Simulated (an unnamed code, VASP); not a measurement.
## GdO in VASP and in the unnamed code

```
Gd O
1.0
     0.00000    2.69613    2.69613
     2.69613    0.00000    2.69613
     2.69613    2.69613    0.00000
Gd O
1 1
Cartesian
  0.0000 0.0000 0.0000
  4.0442 4.0442 4.0442
```

Alike in both runs: task single point; functional PBEsol; k mesh 13 × 13 × 13; occupations fermi-dirac, width 0.08 eV; collinear spin.

|  | VASP | unnamed code |
| --- | --- | --- |
| version | VASP 6.6.1 | unnamed code |
| potentials or method | VASP PAW PBE potentials, release 64 (Gd, O), cutoff 520 eV | all-electron LAPW, non-relativistic |

|  | VASP | unnamed code | unnamed code less VASP |
| --- | --- | --- | --- |
| pressure (GPa) | -3.9 | 2.4 | +6.31 |
| net moment per atom (μB) | 3.74 | 3.01 | -0.731 |
| size of the moment on the site where the two differ most (μB) | 6.85 | 6.23 | -0.613 |

The net moments are unlike, so the other rows may belong to different states. VASP's potentials were made for PBE, not for PBEsol. Site moments also hang on the region over which each program counts them. The unnamed code ran all-electron here, and VASP with PAW potentials.

Spin-orbit coupling is off throughout.
